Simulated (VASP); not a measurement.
Set up this calculation in VASP 6.6.1, as the native input.

```yaml
Task: single point
Functional: PBEsol
Dispersion: D3(BJ)
Potentials_or_basis: VASP PAW PBE potentials, release 64 (Hf_pv)
Cutoff: 500 eV
k_mesh: 6 × 6 × 4
Occupations: gaussian, width 0.1 eV
Spin: no spin polarisation
Dipole_correction: no
Further_INCAR_settings: ALGO = Normal; EDIFF = 1e-06; NBANDS = 17
```

The structure of Hf lies in POSCAR:

```
Hf
1.0
    3.1700000000      0.0000000000      0.0000000000
   -1.5850000000      2.7453005000      0.0000000000
    0.0000000000      0.0000000000      5.0000000000
Hf
2
Direct
    0.3333333000      0.6666667000      0.2500000000
    0.6666667000      0.3333333000      0.7500000000
```

The input as run:

INCAR

```
SYSTEM = Hf
  PREC = Accurate
  ENCUT = 500
  EDIFF = 1E-6
  ISMEAR = 0
  SIGMA = 0.1
  LREAL = .FALSE.
  LASPH = .TRUE.
  NELM = 120
  ALGO = Normal
  ISIF = 2
  LWAVE = .FALSE.
  LCHARG = .FALSE.
  GGA = PS
  IVDW = 12
  NBANDS = 17
  GGA_COMPAT = .FALSE.
```

KPOINTS

```
Automatic mesh
0
G
  6 6 4
  0 0 0
```

Potentials or basis: VASP PAW PBE potentials, release 64 (Hf_pv).

Launch:

```bash
$ cat potpaw_PBE.64/Hf_pv/POTCAR > POTCAR
$ mpirun -np 1 vasp_std > vasp.out
```

Results of the run:

| Property | Result |
| --- | --- |
| Pressure | -5.0 GPa |
| Band gap on the k mesh | zero (bands 10 and 11 overlap by 1.32 eV) |
| Dispersion energy per atom | -0.527 eV |

Caveat: the k points lie up to 0.38 Å⁻¹ apart, too coarse for converged energies and pressures of a metal; the PAW data sets were made with another functional, which shifts forces and pressure a little; spin-orbit coupling is left out, which moves the levels of the heavy elements.

Wall time 9.5 s on 1 thread of Intel Xeon 8481C, with other jobs on the host, peak memory 0.17 GiB.
